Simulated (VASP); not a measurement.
The system is Sb.

```xyz
2
Lattice="2.1542 1.2437 3.7580 -2.1542 1.2437 3.7580 0.0000 -2.4875 3.7580" Properties=species:S:1:pos:R:3 pbc="T T T"
Sb    0.0000    0.0000    8.6416
Sb    0.0000    0.0000    2.6324
```

```yaml
Program: VASP 6.6.1
Task: relaxation of cell and atoms
Functional: PBEsol
Potentials_or_basis: VASP PAW PBE potentials, release 64 (Sb)
Cutoff: 600 eV
k_mesh: 8 × 8 × 8
Occupations: fermi-dirac, width 0.05 eV
Spin: no spin polarisation
```

At the start: pressure 0.2 GPa; volume 30.21 Å³/atom.

How do energy, volume and symmetry change on relaxing?

Over 8 steps the energy falls by 2.8 meV/atom and the volume is 29.87 Å³/atom (-1.1 %); space group R-3m (No. 166, to 0.1 Å) before and after.

The path:
| step | energy change (eV) | largest force (eV/Å) | pressure (GPa) | volume (Å³) |
| --- | --- | --- | --- | --- |
| 1 | 0.0000 | 0.1571 | 0.20 | 60.41 |
| 2 | -0.0022 | 0.0594 | -0.37 | 60.74 |
| 3 | -0.0023 | 0.0344 | -0.52 | 60.83 |
| 4 | -0.0040 | 0.0215 | -0.36 | 60.47 |
| 5 | -0.0055 | 0.0015 | -0.06 | 59.87 |
| 6 | -0.0055 | 0.0037 | 0.02 | 59.71 |
| 7 | -0.0055 | 0.0032 | 0.01 | 59.73 |
| 8 | -0.0055 | 0.0033 | 0.01 | 59.75 |

Final structure:
```xyz
2
Lattice="2.1637 1.2492 3.6839 -2.1637 1.2492 3.6839 0.0000 -2.4985 3.6839" Properties=species:S:1:pos:R:3 pbc="T T T"
Sb    0.0000    0.0000    8.4459
Sb    0.0000    0.0000    2.6059
```

Caveat: the PAW data sets were made with another functional, which shifts forces and pressure a little.

Timing: the PBEsol cell relaxation behind this (2 atoms in its input) took 88 s of wall time on one MPI rank of AMD EPYC 9R45 (Zen 5). Command: `mpirun -np 1 vasp_std > vasp.out`. The host was shared with other jobs, which can slow a run.
